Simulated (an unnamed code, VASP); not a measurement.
# One calculation of Bi, two programs

File INCAR:

```
SYSTEM = Bi
ALGO     = Normal         ! electronic algorithm
EDIFF    = 1E-8           ! SCF threshold, eV
ENCUT    = 520            ! plane-wave cutoff, eV
GGA      = PE             ! functional
ISIF     = 2              ! what is computed and relaxed
ISMEAR   = -1             ! smearing method
LASPH    = .TRUE.         ! aspherical terms in the spheres
LCHARG   = .FALSE.        ! write CHGCAR
LEFG     = .TRUE.       
LREAL    = .FALSE.        ! projectors in reciprocal space
LWAVE    = .FALSE.        ! write WAVECAR
NBANDS   = 22             ! bands
NELM     = 60             ! most SCF steps
PREC     = Accurate       ! precision mode
SIGMA    = 0.03           ! smearing width, eV
```

Contents of KPOINTS:

```
k-points
0
G
  11 11 11
  0 0 0
```

POSCAR

```
Bi
1.0
    2.2653976160      1.3079279234      3.9407758210
   -2.2653976160      1.3079279234      3.9407758210
    0.0000000000     -2.6158558468      3.9407758210
Bi
2
Direct
    0.2338900000      0.2338900000      0.2338900000
    0.7661100000      0.7661100000      0.7661100000
```

Input for the unnamed code:

```yaml
crystal:
  lattice:
    - [2.265397616, 1.3079279234, 3.940775821]
    - [-2.265397616, 1.3079279234, 3.940775821]
    - [0.0, -2.6158558468, 3.940775821]
  atoms:
    - { symbol: Bi, position: [0.23389, 0.23389, 0.23389] }
    - { symbol: Bi, position: [0.76611, 0.76611, 0.76611] }
kpoints:
  mp_grid: { grid: [11, 11, 11] }
scf:
  occupations: { method: fermi_dirac, width: 0.03 }
hamiltonian:
  xc: pbe
  pseudopotentials: { kind: all_electron, datasets: crystal }
output:
  forces: true
  stress: true
  eigenvalues: true
  efg: { contact_densities: true }
```

Change from the starting cell: volume scaled by 0.99, crystal datasets.

Alike in both runs: task electric field gradients; functional PBE; k mesh 11 × 11 × 11; occupations fermi-dirac, width 0.03 eV; no spin polarisation.

|  | VASP | unnamed code |
| --- | --- | --- |
| version | VASP 6.6.1 | unnamed code |
| potentials or method | VASP PAW PBE potentials, release 64 (Bi_d), cutoff 520 eV | all-electron PAW with datasets made for the crystal, scalar-relativistic |

```csv
,VASP,unnamed code,unnamed code less VASP
pressure (GPa),2.2,2.3,+0.07
rms of the force components (eV/Å),0.142,0.138,-0.0039
size of Vzz on the site where it differs most (V/Å²),34.2,36.4,+2.16
```

Atom by atom the forces differ by 0.004 eV/Å (rms over components). The unnamed code ran all-electron here, and VASP with PAW potentials.

Neither program's run includes spin-orbit coupling.

Time and hardware:

|  | unnamed code | VASP |
| --- | --- | --- |
| wall time | 16 s | not given |
| run on | 1 thread | 1 core |
| processor | Intel Xeon Platinum 8375C (Ice Lake) | Intel Xeon Platinum 8488C (Sapphire Rapids) |
| launch command | `dft run input.yaml --threads 1 --pin off --max-ram 3072MiB --backend cpu --events-out ev --progress --plain --runs-dir out` | `mpirun -np 1 vasp_std > vasp.out` |

Each time is that of a single run on a host shared with other jobs, which can slow it. A run may also have computed things that aren't shown. The unnamed code was a development build.
